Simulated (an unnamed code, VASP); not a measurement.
**MgSnSb2: VASP beside the unnamed code**

```xyz
4
Lattice="4.6005 0.0000 0.0000 0.0000 4.6005 0.0000 0.0000 0.0000 6.5552" Properties=species:S:1:pos:R:3 pbc="T T T"
Mg    0.0000    0.0000    0.0000
Sb    0.0000    2.3002    1.5921
Sb    2.3002    0.0000    4.9631
Sn    2.3002    2.3002    3.2776
```

Alike in both runs: task single point; functional r2SCAN; k mesh 4 × 4 × 4; occupations fermi-dirac, width 0.5 eV; no spin polarisation.

|  | VASP | unnamed code |
| --- | --- | --- |
| version | VASP 6.6.1 | unnamed code |
| potentials or method | VASP PAW PBE potentials, release 64 (Mg, Sb, Sn_d) | plane waves |
| plane-wave cutoff (eV) | 520 | 500 |
| valence electrons in the cell | 26 | 54 |

VASP gave:

| Quantity | Value |
| --- | --- |
| pressure (GPa) | 1.0 |
| rms of the force components (eV/Å) | 0.007 |

Task: What did the unnamed code give for the same quantities?

Result: Pressure (GPa): 1.0; rms of the force components (eV/Å): 0.015.

VASP's potentials were made for PBE, not for r2SCAN. VASP's potentials hold 26 valence electrons a cell and the unnamed code's 54, so a difference there can come from the potentials and not from the codes.

Spin-orbit coupling is off throughout.

Cost of the runs:

- unnamed code: 9.3 s of wall time on 4 threads of an Arm Neoverse N1, started by `dft run input.yaml --threads 4 --pin off --max-ram 3686MiB --backend cpu --events-out ev --progress --plain --runs-dir out`.

Each time is that of a single run on a shared host, so it is rough. A run may also have computed things that aren't shown. The unnamed code was a development build.
